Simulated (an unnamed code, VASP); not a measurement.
**Al2O3: VASP beside the unnamed code**

The input INCAR:

```
PREC = Accurate
ENCUT = 520
EDIFF = 1E-6
ISMEAR = 0
SIGMA = 0.05
LREAL = F
LASPH = T
NELM = 60
ALGO = Normal
ISIF = 2
LWAVE = F
LCHARG = T
GGA = PS
LELF = T
LVHAR = T
NBANDS = 35
```

Contents of KPOINTS:

```
regular mesh
0
Gamma
  6 6 6
```

Contents of POSCAR:

```
Al2O3
1.0
    2.2459200283      1.2966825329      4.8983515818
   -2.2459200283      1.2966825329      4.8983515818
    0.0000000000     -2.5933650659      4.8983515818
Al O
4 6
Direct
    0.8558773135      0.8558773135      0.8558773135
    0.6441226865      0.6441226865      0.6441226865
    0.1441226865      0.1441226865      0.1441226865
    0.3558773135      0.3558773135      0.3558773135
    0.0558571577      0.4441428423      0.7500000000
    0.7500000000      0.0558571577      0.4441428423
    0.4441428423      0.7500000000      0.0558571577
    0.9441428423      0.5558571577      0.2500000000
    0.2500000000      0.9441428423      0.5558571577
    0.5558571577      0.2500000000      0.9441428423
```

Input for the unnamed code:

```yaml
crystal:
  lattice:
    - [2.2459200283, 1.2966825329, 4.8983515818]
    - [-2.2459200283, 1.2966825329, 4.8983515818]
    - [0.0, -2.5933650659, 4.8983515818]
  atoms:
    - { symbol: Al, position: [0.8558773135, 0.8558773135, 0.8558773135] }
    - { symbol: Al, position: [0.6441226865, 0.6441226865, 0.6441226865] }
    - { symbol: Al, position: [0.1441226865, 0.1441226865, 0.1441226865] }
    - { symbol: Al, position: [0.3558773135, 0.3558773135, 0.3558773135] }
    - { symbol: O, position: [0.0558571577, 0.4441428423, 0.75] }
    - { symbol: O, position: [0.75, 0.0558571577, 0.4441428423] }
    - { symbol: O, position: [0.4441428423, 0.75, 0.0558571577] }
    - { symbol: O, position: [0.9441428423, 0.5558571577, 0.25] }
    - { symbol: O, position: [0.25, 0.9441428423, 0.5558571577] }
    - { symbol: O, position: [0.5558571577, 0.25, 0.9441428423] }
basis:
  ecutwfc: 520.0
kpoints:
  mp_grid: { grid: [6, 6, 6] }
hamiltonian:
  xc: pbesol
  pseudopotentials: { kind: paw, paw: { folder: soft_1 } }
scf:
  occupations: { method: gaussian, width: 0.05 }
output:
  forces: true
  stress: true
  eigenvalues: true
```

Alike in both runs: task single point; functional PBEsol; k mesh 6 × 6 × 6; occupations gaussian, width 0.05 eV; no spin polarisation.

|  | VASP | unnamed code |
| --- | --- | --- |
| version | VASP 6.6.1 | unnamed code |
| potentials or method | VASP PAW PBE potentials, release 64 (Al, O) | scalar-relativistic, plane waves, PAW |
| plane-wave cutoff (eV) | 520 | 520 |
| valence electrons in the cell | 48 | 48 |

|  | VASP | unnamed code | unnamed code less VASP |
| --- | --- | --- | --- |
| gap on the k mesh at the Fermi level (eV) | 4.51 | 4.51 | -0.004 |
| least direct gap on the mesh (eV) | 4.51 | 4.51 | -0.004 |
| pressure (GPa) | 7.4 | 7.2 | -0.21 |
| traceless stress, the component that is largest in VASP (GPa) | -52.56 | -52.32 | +0.238 |
| rms of the force components (eV/Å) | 0.457 | 0.446 | -0.0103 |

VASP's potentials were made for PBE, not for PBEsol, and the unnamed code warns of the same on its side. Atom by atom the forces differ by 0.017 eV/Å (rms over components). The functional is the same, so the differences come from potentials, cutoffs and numerics.

Run times:

- unnamed code: 7.3 s of wall time on 2 threads of an Arm Neoverse N1, started by `dft run input.yaml --threads 2 --pin off --max-ram 4096MiB --backend cpu --events-out ev --progress --plain --runs-dir out`.

Each time is that of a single run on a shared host, so it is rough. A run may also have computed things that aren't shown. The unnamed code was a development build. These times show the scale of the cost.
